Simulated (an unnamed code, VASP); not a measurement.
# Two plane-wave programs on Si2Se

```
CELL_PARAMETERS angstrom
4.95956 0.00000 0.00000
0.00000 7.21425 0.00000
0.00000 0.00000 3.27027
ATOMIC_POSITIONS crystal
Si 0.14180 0.35967 0.00000
Si 0.85820 0.64033 0.00000
Si 0.64180 0.14033 0.50000
Si 0.35820 0.85967 0.50000
Se 0.00000 0.00000 0.00000
Se 0.50000 0.50000 0.50000
```

Alike in both runs: functional PBE; k mesh 4 × 4 × 6; occupations gaussian, width 0.1 eV; no spin polarisation.

The unnamed code relaxed the structure, and its values are those at the end. VASP's run is a single point on that final structure, the one shown.

|  | VASP | unnamed code |
| --- | --- | --- |
| version | VASP 6.6.1 | unnamed code |
| potentials or method | VASP PAW PBE potentials, release 64 (Si, Se) | scalar-relativistic, plane waves, PAW |
| plane-wave cutoff (eV) | 520 | 420 |
| valence electrons in the cell | 28 | 48 |

```tsv
	VASP	unnamed code	unnamed code less VASP
gap on the k mesh at the Fermi level (eV)	none	none	-
pressure (GPa)	0.0	0.0	-0.03
rms of the force components (eV/Å)	0.008	0.010	+0.0019
```

A gap of «none» marks a metal or a gap that the smearing closes. With one functional, cell and mesh, what is left measures potentials, basis and numerics. VASP's potentials hold 28 valence electrons a cell and the unnamed code's 48, so a difference there can come from the potentials and not from the codes.

Run times:

|  | unnamed code | VASP |
| --- | --- | --- |
| wall time | 112 s | not given |
| run on | 1 thread | 1 core |
| processor | Arm Neoverse V1 | Intel Xeon 8259CL |
| launch command | `dft run input.yaml --threads 1 --pin off --max-ram 2560MiB --backend cpu --events-out ev --progress --plain --runs-dir out` | `mpirun -np 1 vasp_std > vasp.out` |

Each run was timed once on a host shared with other jobs, which can slow it. The unnamed code's time covers its whole relaxation, of 12 steps. The unnamed code was a development build. These times show the scale of the cost.
